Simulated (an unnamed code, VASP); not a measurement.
## AlCu3: VASP beside the unnamed code

```
Al Cu
1.0
     0.00000    2.84938    2.84938
     2.84938    0.00000    2.84938
     2.84938    2.84938    0.00000
Al Cu
1 3
Cartesian
  0.0000 0.0000 0.0000
  2.8494 2.8494 2.8494
  1.4247 1.4247 1.4247
  4.2741 4.2741 4.2741
```

Alike in both runs: functional LDA; k mesh 12 × 12 × 12; occupations gaussian, width 0.1 eV; no spin polarisation.

The unnamed code relaxed the structure, and its values are those at the end. VASP's run is a single point on that final structure, the one shown.

```csv
,VASP,unnamed code
version,VASP 6.6.1,unnamed code
potentials or method,"VASP PAW LDA potentials, release 64 (Al, Cu), cutoff 520 eV","scalar-relativistic, plane waves, PAW"
valence electrons in the cell,36,60
```

```tsv
	VASP	unnamed code	unnamed code less VASP
gap on the k mesh at the Fermi level (eV)	none	none	-
pressure (GPa)	0.7	0.0	-0.67
```

LDA's correlation is that of Perdew and Zunger in VASP and of Perdew and Wang (1992) in the unnamed code. A gap of «none» marks a metal or a gap that the smearing closes. VASP's potentials hold 36 valence electrons a cell and the unnamed code's 60, so a difference there can come from the potentials and not from the codes.

How long it took:

|  | VASP | unnamed code |
| --- | --- | --- |
| wall time | not given | 14 s |
| run on | 1 core | 4 threads |
| processor | Intel Xeon Platinum 8259CL (Skylake/Cascade Lake) | Arm Neoverse V2 |
| launch command | `mpirun -np 1 vasp_std > vasp.out` | `dft run input.yaml --threads 4 --pin off --max-ram 8192MiB --backend cpu --events-out ev --progress --plain --runs-dir out` |

Each time is that of a single run on a host shared with other jobs, which can slow it. The unnamed code's time covers its whole relaxation, of 5 steps. The unnamed code was a development build.
